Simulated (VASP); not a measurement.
Runs of VASP 6.6.1 on Zr3N. The structure is that of space group Pm-3m (No. 221), or close to it. The cells are those of the table. 

```csv
task,cell,k mesh,cutoff (eV),gap on the mesh (eV),pressure (GPa),relaxed volume (Å³/atom)
relaxation of cell and atoms,"relaxed from a = 4.104 Å, 4 atoms",12 × 12 × 12,600,none,0.0,(a)
relaxation of cell and atoms,"relaxed from a = 3.792 Å, 4 atoms",4 × 4 × 4,600,none,0.2,17.28
single point,"a = 3.792 Å, 4 atoms",6 × 6 × 6,520,none,36.7,-
single point,"a = 4.108 Å, 4 atoms",12 × 12 × 12,520,none,0.1,-
single point,"a = 4.104 Å, 4 atoms",4 × 4 × 4,520,none,0.2,-
```

Alike in all rows: level PBE; potentials or basis VASP PAW PBE potentials, release 64 (Zr_sv, N); no spin polarisation; smearing gaussian 0.1 eV.

Task: Estimate the missing entries.

Result: (a) 17.34.

Caveats: some runs use coarse meshes; the volume moved by over 15 % at a fixed basis, so the end points are rough (at least some runs); the cell stands under pressure (at least some runs).

A k mesh can miss the band edges, and the runs leave out spin-orbit coupling on Zr.

A gap of «none» marks levels without a gap at the run's occupations.

Wall time of the runs with 4 atoms in the input: PBE single point (3 runs), 8.6 to 54 s each; PBE cell relaxation (2 runs), 27 s to 2.6 min each. They ran on one MPI rank of Intel Xeon 6975P-C (Granite Rapids). The times give a sense of scale, and aren't a controlled comparison. The hosts were shared with other jobs, which can slow a run.
